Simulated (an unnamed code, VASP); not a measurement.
## H4NF in VASP and in the unnamed code

```xyz
12
Lattice="4.4290 0.0000 0.0000 -2.2145 3.8356 0.0000 0.0000 0.0000 7.1646" Properties=species:S:1:pos:R:3 pbc="T T T"
H     0.0000    2.5571    1.6416
H     2.2145    1.2785    5.2240
H     0.8505    2.0660    3.0277
H     3.0650    1.7696    6.6100
H     0.0000    3.5391    3.0277
H     1.3640    1.7696    6.6100
H    -0.8505    2.0660    3.0277
H     2.2145    0.2965    6.6100
N     0.0000    2.5571    2.6826
N     2.2145    1.2785    6.2649
F     0.0000    2.5571   -0.0202
F     2.2145    1.2785    3.5622
```

Alike in both runs: task single point; functional PBE0; k mesh 6 × 6 × 2; occupations fermi-dirac, width 0.02 eV; no spin polarisation.

```csv
,VASP,unnamed code
version,VASP 6.6.1,unnamed code
potentials or method,"VASP PAW PBE potentials, release 64 (H, N, F)",PAW plane waves
plane-wave cutoff (eV),520,420
valence electrons in the cell,32,32
```

```csv
,VASP,unnamed code,unnamed code less VASP
gap on the k mesh at the Fermi level (eV),8.58,8.59,+0.005
pressure (GPa),-0.3,0.0,+0.20
rms of the force components (eV/Å),0.009,0.009,0.0000
```

Atom by atom the forces differ by 0.001 eV/Å (rms over components). The unnamed code's warnings: stress exchange threshold loose, stress scf threshold loose, xc potential rough in thin density.

The k mesh is coarse, so the values compare programs but aren't converged.

Run times:

|  | VASP | unnamed code |
| --- | --- | --- |
| wall time | not given | 39 s |
| run on | 2 cores (one MPI rank each) | 4 threads |
| processor | Intel Xeon Platinum 8259CL (Skylake/Cascade Lake) | AMD EPYC 9R45 (Zen 5) |
| launch command | `mpirun -np 2 vasp_std > vasp.out` | `dft run input.yaml --threads 4 --pin off --max-ram 10240MiB --backend cpu --events-out ev --progress --plain --runs-dir out` |

Each time is that of a single run on a shared host, so it is rough. A time includes anything else that the run computed. The unnamed code was a development build. These times show the scale of the cost.
